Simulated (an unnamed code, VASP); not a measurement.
## One calculation of ZrH3, two programs

The input INCAR:

```
PREC = Accurate ; ENCUT = 500
EDIFF = 1E-6 ; ISMEAR = -1
SIGMA = 0.1 ; LREAL = False
LASPH = True ; NELM = 120
ALGO = Normal ; ISIF = 2
LWAVE = False ; LCHARG = False
GGA = PS ; NBANDS = 16
GGA_COMPAT = False
```

The input KPOINTS:

```
Automatic mesh
0
Gamma
  4 4 4
```

POSCAR

```
ZrH3
1.0
    3.1260380000      0.0000000000      0.0000000000
    0.0000000000      3.1260380000      0.0000000000
    0.0000000000      0.0000000000      3.1260380000
Zr H
1 3
Direct
    0.0000119632      0.0000906396     -0.0000518865
   -0.0006330216      0.4904585743      0.4995739311
    0.4986380143     -0.0042401825      0.5025178391
    0.5009123392      0.5055787231      0.0026039543
```

Input for the unnamed code:

```yaml
crystal:
  lattice:
    - [3.126038, 0.0, 0.0]
    - [0.0, 3.126038, 0.0]
    - [0.0, 0.0, 3.126038]
  atoms:
    - { symbol: Zr, position: [1.1963180002924547e-05, 9.063962229993371e-05, -5.188646119078657e-05] }
    - { symbol: H, position: [-0.0006330216315415993, 0.4904585742554683, 0.4995739311231438] }
    - { symbol: H, position: [0.49863801428008764, -0.004240182462068517, 0.5025178390961647] }
    - { symbol: H, position: [0.5009123392256175, 0.5055787230861415, 0.0026039542685989993] }
basis:
  ecutwfc: 530.0
kpoints:
  mp_grid:
    grid: [4, 4, 4]
hamiltonian:
  xc: pbesol
  pseudopotentials:
    kind: paw
scf:
  max_iter: 60
  convergence:
    dr2_threshold: 1.0e-05
  mixing:
    algorithm: msr1
    beta: 0.1
  occupations:
    method: fermi_dirac
output:
  forces: true
```

Alike in both runs: task single point; functional PBEsol; k mesh 4 × 4 × 4; no spin polarisation.

|  | VASP | unnamed code |
| --- | --- | --- |
| version | VASP 6.6.1 | unnamed code |
| potentials or method | VASP PAW PBE potentials, release 64 (Zr_sv, H), cutoff 500 eV | plane waves, PAW |
| occupations | fermi-dirac, width 0.1 eV | fermi-dirac |
| valence electrons in the cell | 15 | 15 |

```tsv
	VASP	unnamed code	unnamed code less VASP
rms of the force components (eV/Å)	0.020	0.020	-0.0002
```

VASP's potentials were made for PBE, not for PBEsol. Atom by atom the forces differ by 0.000 eV/Å (rms over components). The unnamed code's warnings: force scf threshold loose.

The k mesh is coarse, so the values compare programs but aren't converged.
